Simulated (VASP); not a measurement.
# Zn4Te3O (P3m1) in VASP: single point with PBE

Aim: the single point of Zn4Te3O with PBE.

All numbers are computed with VASP 6.6.1; they aren't measurements. Logs are shortened: lines on timing, memory, paths and dates and some standing lists are left out, and cuts for length are marked.

### 1 The cell of the first run

Symmetry: P3m1, No. 156, trigonal system. The conventional cell has a = 4.203 Å, b = 4.203 Å, c = 13.351 Å, α = 90.00°, β = 90.00°, γ = 120.00°. Zn (site symmetry 3m) has 1 O at 1.91 Å within 2.5 Å. Within 3.4 Å of Zn (site symmetry 3m) lie 3 O at 2.45 Å and 2 Te at 2.66 to 3.36 Å and 3 Zn at 3.31 Å. Zn (site symmetry 3m) has 4 Te at 2.63 to 2.65 Å within 3.5 Å. Zn (site symmetry 3m) has 4 Te at 2.62 to 2.67 Å within 3.5 Å. Within 3.5 Å of Te (site symmetry 3m) lie 5 Zn at 2.65 to 3.36 Å. Within 3.5 Å of Te (site symmetry 3m) lie 4 Zn at 2.63 to 2.67 Å. Within 3.5 Å of Te (site symmetry 3m) lie 4 Zn at 2.62 to 2.66 Å. Within 2.5 Å of O (site symmetry 3m) lie 4 Zn at 1.91 to 2.45 Å.

### 2 Single point, PBE

Contents of INCAR:

```
ALGO = Normal ; EDIFF = 1E-6
ENCUT = 600 ; GGA = PE
GGA_COMPAT = False ; ISIF = 2
ISMEAR = 0 ; LASPH = True
LCHARG = False ; LREAL = False
LWAVE = False ; NBANDS = 46
NELM = 120 ; PREC = Accurate
SIGMA = 0.15
```

Contents of KPOINTS:

```
k-points
0
Gamma
  3 3 1
```

Contents of POSCAR:

```
Zn4Te3O
1.0
    4.2026125270      0.0000000000      0.0000000000
   -2.1013062635      3.6395692106      0.0000000000
    0.0000000000      0.0000000000     13.3514745337
Zn Te O
4 3 1
Direct
    0.0000000000      0.0000000000      0.1457370467
    0.3333333333      0.6666666667      0.9772791166
    0.3333333333      0.6666666667      0.4269739048
    0.0000000000      0.0000000000      0.7034987211
    0.3333333333      0.6666666667      0.2288488648
    0.0000000000      0.0000000000      0.5036784098
    0.3333333333      0.6666666667      0.7781354462
    0.0000000000      0.0000000000      0.0028484901
```

Potentials or basis: VASP PAW PBE potentials, release 64 (Zn, Te, O).

The run is started by

```bash
> cat potpaw_PBE.64/Zn/POTCAR potpaw_PBE.64/Te/POTCAR potpaw_PBE.64/O/POTCAR > POTCAR
> mpirun -np 1 vasp_std > vasp.out
```

OUTCAR:

```text
EDIFF = 1E-6
   ENCUT = 600
   GGA = PE
   ISIF = 2
   ISMEAR = 0
   LASPH = True
   LREAL = False
   NELM = 120
   PREC = Accurate

 ion  position               nearest neighbor table
   1  0.000  0.000  0.146-   8 1.91   5 2.67   5 2.67   5 2.67
   2  0.333  0.667  0.977-   8 2.45   8 2.45   8 2.45   7 2.66   5 3.36
   3  0.333  0.667  0.427-   6 2.63   6 2.63   6 2.63   5 2.65
   4  0.000  0.000  0.703-   7 2.62   7 2.62   7 2.62   6 2.67
   5  0.333  0.667  0.229-   3 2.65   1 2.67   1 2.67   1 2.67   2 3.36
   6  0.000  0.000  0.504-   3 2.63   3 2.63   3 2.63   4 2.67
   7  0.333  0.667  0.778-   4 2.62   4 2.62   4 2.62   2 2.66
   8  0.000  0.000  0.003-   1 1.91   2 2.45   2 2.45   2 2.45

  LATTYP: Found a hexagonal cell.
 ALAT       =     4.2026125270
 C/A-ratio  =     3.1769463513

  Lattice vectors:

 A1 = (   4.2026125270,   0.0000000000,   0.0000000000)
 A2 = (  -2.1013062635,   3.6395692106,   0.0000000000)
 A3 = (   0.0000000000,   0.0000000000,  13.3514745337)

Analysis of symmetry for initial positions (statically):
=====================================================================
 Subroutine PRICEL returns:
 Original cell was already a primitive cell.

 Routine SETGRP: Setting up the symmetry group for a
 hexagonal supercell.

 Subroutine GETGRP returns: Found  6 space group operations
 (whereof  6 operations were pure point group operations)
 out of a pool of 24 trial point group operations.

The static configuration has the point symmetry C_3v.

Analysis of symmetry for dynamics (positions and initial velocities):
=====================================================================
 Subroutine PRICEL returns:
 Original cell was already a primitive cell.

 Routine SETGRP: Setting up the symmetry group for a
 hexagonal supercell.

 Subroutine GETGRP returns: Found  6 space group operations
 (whereof  6 operations were pure point group operations)
 out of a pool of 24 trial point group operations.

The dynamic configuration has the point symmetry C_3v.

 Subroutine INISYM returns: Found  6 space group operations
 (whereof  6 operations are pure point group operations),
 and found     1 'primitive' translations

----------------------------------------------------------------------------------------

                                     Primitive cell

  volume of cell :     204.2201

  direct lattice vectors                    reciprocal lattice vectors
     4.202612527  0.000000000  0.000000000     0.237947228  0.137378896  0.000000000
    -2.101306264  3.639569211  0.000000000     0.000000000  0.274757792  0.000000000
     0.000000000  0.000000000 13.351474534     0.000000000  0.000000000  0.074898094

  length of vectors
     4.202612527  4.202612527 13.351474534     0.274757792  0.274757792  0.074898094

  position of ions in fractional coordinates (direct lattice)
     0.000000000  0.000000000  0.145737047
     0.333333333  0.666666667  0.977279117
     0.333333333  0.666666667  0.426973905
     0.000000000  0.000000000  0.703498721
     0.333333333  0.666666667  0.228848865
     0.000000000  0.000000000  0.503678410
     0.333333333  0.666666667  0.778135446
     0.000000000  0.000000000  0.002848490

  ion indices of the primitive-cell ions
   primitive index   ion index
                 1           1
                 2           2
                 3           3
                 4           4
                 5           5
                 6           6
                 7           7
                 8           8

----------------------------------------------------------------------------------------

 KPOINTS: k-points

Automatic generation of k-mesh.
 Grid dimensions read from file:
 generate k-points for:    3    3    1

 Generating k-lattice:

  Cartesian coordinates                     Fractional coordinates (reciprocal lattice)
     0.079315743  0.045792965  0.000000000     0.333333333 -0.000000000  0.000000000
     0.000000000  0.091585931  0.000000000     0.000000000  0.333333333  0.000000000
     0.000000000  0.000000000  0.074898094     0.000000000  0.000000000  1.000000000

  Length of vectors
     0.091585931  0.091585931  0.074898094

  Shift w.r.t. Gamma in fractional coordinates (k-lattice)
     0.000000000  0.000000000  0.000000000

 Subroutine IBZKPT returns following result:
 ===========================================

 Found      3 irreducible k-points:

 Following reciprocal coordinates:
            Coordinates               Weight
  0.000000  0.000000  0.000000      1.000000
  0.333333 -0.000000  0.000000      6.000000
  0.333333  0.333333  0.000000      2.000000
   k-points           NKPTS =      3   k-points in BZ     NKDIM =      3   number of bands    NBANDS=     46
   number of dos      NEDOS =    301   number of ions     NIONS =      8
   total plane-waves  NPLWV = 139968
   dimension x,y,z NGX =    36 NGY =   36 NGZ =  108
   dimension x,y,z NGXF=    72 NGYF=   72 NGZF=  216
   ions per type =               4   3   1
   NGX,Y,Z   is equivalent  to a cutoff of  14.24, 14.24, 13.45 a.u.
   NGXF,Y,Z  is equivalent  to a cutoff of  28.48, 28.48, 26.90 a.u.
 SYSTEM =  unknown system
   PREC   = accura    normal or accurate (medium, high low for compatibility)
   ISTART =      0    job   : 0-new  1-cont  2-samecut
   ICHARG =      2    charge: 1-file 2-atom 10-const
   ISPIN  =      1    spin polarized calculation?
   LNONCOLLINEAR =      F non collinear calculations
   LSORBIT =      F    spin-orbit coupling
   LASPH  =      T    aspherical Exc in radial PAW
   ENCUT  =  600.0 eV  44.10 Ry    6.64 a.u.   8.39  8.39 26.67*2*pi/ulx,y,z
   NELM   =    120;   NELMIN=  2; NELMDL= -5     # of ELM steps
   EDIFF  = 0.1E-05   stopping-criterion for ELM
   LREAL  =      F    real-space projection
   EDIFFG = 0.1E-04   stopping-criterion for IOM
   NSW    =      0    number of steps for IOM
   IBRION =     -1    ionic relax: 0-MD 1-quasi-New 2-CG
   NFREE  =      0    steps in history (QN), initial steepest desc. (CG)
   ISIF   =      2    stress and relaxation
   ISYM   =      2    0-nonsym 1-usesym 2-fastsym
   POTIM  = 0.5000    time-step for ionic-motion
   TEBEG  =    0.0;   TEEND  =   0.0 temperature during run
   PSTRESS=    0.0 pullay stress
   NELECT =      72.0000    total number of electrons
   NUPDOWN=      -1.0000    fix difference up-down
   EMIN   =  10.00;   EMAX   =-10.00  energy-range for DOS
   EFERMI =   0.00;   METHOD = LEGACY
   ISMEAR =     0;   SIGMA  =   0.15  broadening in eV -4-tet -1-fermi 0-gaus
   EFERMI_NEDOS =   21; number of points for ismear=-14 and -15
   IALGO  =     38    algorithm
   IMIX   =      4    mixing-type and parameters
     AMIX     =   0.40;   BMIX     =  1.00
     AMIX_MAG =   1.60;   BMIX_MAG =  1.00
  volume/ion in A,a.u.               =      25.53       172.27
  Fermi-wavevector in a.u.,A,eV,Ry     =   1.156519  2.185504 18.198288  1.337536
  Thomas-Fermi vector in A             =   2.293139
   LORBIT       =      0    0 simple, 1 ext, 2 COOP (PROOUT), +10 PAW based schemes
   GGA     = PE    functional components
   LHFCALC =     F    Hartree Fock is set to
   AEXX    =    0.0000 exact exchange contribution
   IVDW    =     0    specifies the selected vdW correction
   LEPSILON=     F    determine dielectric tensor
   LRPA    =     F    only Hartree local field effects (RPA)
 non-spin polarized calculation
 Gauss-broadening in eV      SIGMA  =   0.15
  energy-cutoff  :      600.00
  volume of cell :      204.22
 maximum number of plane-waves:      6899
 NGX is ok and might be reduce to    36

 number of electron      71.9999982 magnetization

 Free energy of the ion-electron system (eV)
  ---------------------------------------------------
  ext. energy  EPLUGINS =         0.00000000
  ---------------------------------------------------
  free energy    TOTEN  =       -22.07465275 eV

  energy without entropy =      -22.05496876  energy(sigma->0) =      -22.06481076

 E-fermi :   2.8087     XC(G=0):  -8.9685

 val. band max:        2.8069856425   @ k =   0.0000   0.0000   0.0000
 cond. band min:       4.2525794327   @ k =   0.3333  -0.0000   0.0000
 fundamental gap:      1.4455937902
 Fermi energy:         2.8086713488

 k-point     1 :       0.0000    0.0000    0.0000
  band No.  band energies     occupation
      1     -14.1933      2.00000
      2      -9.0756      2.00000
      3      -8.7324      2.00000
      4      -8.5008      2.00000
      5      -4.3553      2.00000
      6      -4.3553      2.00000
[... 38 lines left out ...]
     45       7.9321      0.00000
     46       7.9321      0.00000

 k-point     2 :       0.3333   -0.0000    0.0000
  band No.  band energies     occupation
      1     -14.1413      2.00000
      2      -8.4915      2.00000
      3      -8.2227      2.00000
      4      -8.1054      2.00000
      5      -4.3193      2.00000
      6      -4.3121      2.00000
[... 38 lines left out ...]
     45       8.2080      0.00000
     46       9.0679      0.00000

 k-point     3 :       0.3333    0.3333    0.0000
  band No.  band energies     occupation
      1     -14.1154      2.00000
      2      -8.0587      2.00000
      3      -7.9618      2.00000
      4      -7.9185      2.00000
      5      -4.3287      2.00000
      6      -4.2500      2.00000
[... 38 lines left out ...]
     45       9.0324      0.00000
     46       9.2885      0.00000

------------------------ aborting loop because EDIFF is reached ----------------------------------------

  FORCE on cell =-STRESS in cart. coord.  units (eV):
  Direction    XX          YY          ZZ          XY          YZ          ZX
  --------------------------------------------------------------------------------------
  -------------------------------------------------------------------------------------
  Total        0.1096423      0.1096423      0.3625711     -0.0000000      0.0000000     -0.0000000
  in kB        0.8601818      0.8601818      2.8444953     -0.0000000      0.0000000     -0.0000000
  external PRESSURE =       1.5216196 kB  Pullay stress =       0.0000000 kB

 VOLUME and BASIS-vectors are now :
 -----------------------------------------------------------------------------
  energy-cutoff  :      600.00
  volume of cell :      204.22
      direct lattice vectors                 reciprocal lattice vectors
     4.202612527  0.000000000  0.000000000     0.237947228  0.137378896  0.000000000
    -2.101306264  3.639569211  0.000000000     0.000000000  0.274757792  0.000000000
     0.000000000  0.000000000 13.351474534     0.000000000  0.000000000  0.074898094

 POSITION                                       TOTAL-FORCE (eV/Angst)
 -----------------------------------------------------------------------------------
      0.00000      0.00000      1.94580        -0.000000      0.000000      0.101231
     -0.00000      2.42638     13.04812        -0.000000     -0.000000     -0.005729
     -0.00000      2.42638      5.70073         0.000000      0.000000     -0.000504
      0.00000      0.00000      9.39275        -0.000000     -0.000000     -0.001634
     -0.00000      2.42638      3.05547         0.000000     -0.000000     -0.001554
      0.00000      0.00000      6.72485        -0.000000      0.000000      0.006723
     -0.00000      2.42638     10.38926         0.000000     -0.000000      0.007937
      0.00000      0.00000      0.03803         0.000000     -0.000000     -0.106469
 -----------------------------------------------------------------------------------
    total drift:                               -0.000000      0.000000     -0.001504

  FREE ENERGIE OF THE ION-ELECTRON SYSTEM (eV)
  ---------------------------------------------------
  free  energy   TOTEN  =       -22.0746527518 eV

  energy  without entropy=      -22.0549687628  energy(sigma->0) =      -22.06481076
```

Wall time 51 s (1 thread of Intel Xeon 8481C, shared host); peak memory 0.37 GiB.

What came out:

```yaml
Free_energy: -22.0747 eV
Pressure: 0.2 GPa
Largest_force: 0.106 eV/Å
Band_gap_on_the_k_mesh: zero (filled and empty bands touch)
```

Forces in eV/Å, atoms in the order of the input:
```
Zn   0.000  0.000  0.101
Zn   0.000  0.000 -0.006
Zn   0.000  0.000 -0.001
Zn   0.000  0.000 -0.002
Te   0.000  0.000 -0.002
Te   0.000  0.000  0.007
Te   0.000  0.000  0.008
O    0.000  0.000 -0.106
```

Caveat: the k points lie up to 0.58 Å⁻¹ apart; semilocal functionals underestimate gaps, and a narrow one can read as zero; spin-orbit coupling is left out, which moves the levels of the heavy elements.

The gap in the log of VASP goes by the Fermi energy; the results here count the filled bands.